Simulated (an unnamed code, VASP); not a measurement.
## ScHg in VASP and in the unnamed code

Contents of INCAR:

```
SYSTEM = ScHg
  ALGO = Fast
  EDIFF = 1E-6
  ENCUT = 520
  ISIF = 2
  ISMEAR = 0
  LASPH = .TRUE.
  LCHARG = .FALSE.
  LREAL = .FALSE.
  LWAVE = .FALSE.
  NBANDS = 18
  NELM = 80
  PREC = Accurate
  SIGMA = 0.15
```

File KPOINTS:

```
k-points
0
G
  14 14 14
  0 0 0
```

POSCAR

```
ScHg
1.0
    3.4800000000      0.0000000000      0.0000000000
    0.0000000000      3.4800000000      0.0000000000
    0.0000000000      0.0000000000      3.4974000000
Sc Hg
1 1
Direct
    0.5000000000      0.5000000000      0.5000000000
    0.0000000000      0.0000000000      0.0000000000
```

Input for the unnamed code:

```yaml
crystal:
  lattice:
    - [3.48, 0.0, 0.0]
    - [0.0, 3.48, 0.0]
    - [0.0, 0.0, 3.4974]
  atoms:
    - { symbol: Sc, position: [0.5, 0.5, 0.5] }
    - { symbol: Hg, position: [0.0, 0.0, 0.0] }
basis:
  ecutwfc: 420
kpoints:
  mp_grid: { grid: [14, 14, 14] }
hamiltonian:
  xc: lda
scf:
  occupations: { method: gaussian, width: 0.15 }
output:
  forces: true
  stress: true
  eigenvalues: true
```

Change from the starting cell: strain +0.0050 x Voigt [0, 0, 1, 0, 0, 0], atoms carried along.

Alike in both runs: task single point; functional LDA; k mesh 14 × 14 × 14; occupations gaussian, width 0.15 eV; no spin polarisation.

|  | VASP | unnamed code |
| --- | --- | --- |
| version | VASP 6.6.1 | unnamed code |
| potentials or method | VASP PAW LDA potentials, release 64 (Sc_sv, Hg) | scalar-relativistic, plane waves, PAW |
| plane-wave cutoff (eV) | 520 | 420 |
| valence electrons in the cell | 23 | 31 |

```tsv
	VASP	unnamed code	unnamed code less VASP
gap on the k mesh at the Fermi level (eV)	none	none	-
pressure (GPa)	-4.0	-4.4	-0.45
traceless stress, the component that is largest in VASP (GPa)	-0.10	-0.10	+0.001
```

LDA's correlation is that of Perdew and Zunger in VASP and of Perdew and Wang (1992) in the unnamed code. A gap of «none» marks a metal or a gap that the smearing closes. VASP's potentials hold 23 valence electrons a cell and the unnamed code's 31, so a difference there can come from the potentials and not from the codes.

Neither program's run includes spin-orbit coupling.

Cost of the runs:

|  | VASP | unnamed code |
| --- | --- | --- |
| wall time | not given | 13 s |
| run on | 1 core | 1 thread |
| processor | Intel Xeon 6975P-C (Granite Rapids) | not recorded |
| launch command | `mpirun -np 1 vasp_std > vasp.out` | `dft run input.yaml --threads 1 --pin off --max-ram 1228MiB --backend cpu --events-out ev --progress --plain --runs-dir out` |

Each run was timed once on a shared host, so it is rough. A time includes anything else that the run computed. The unnamed code was a development build. These times show the scale of the cost.
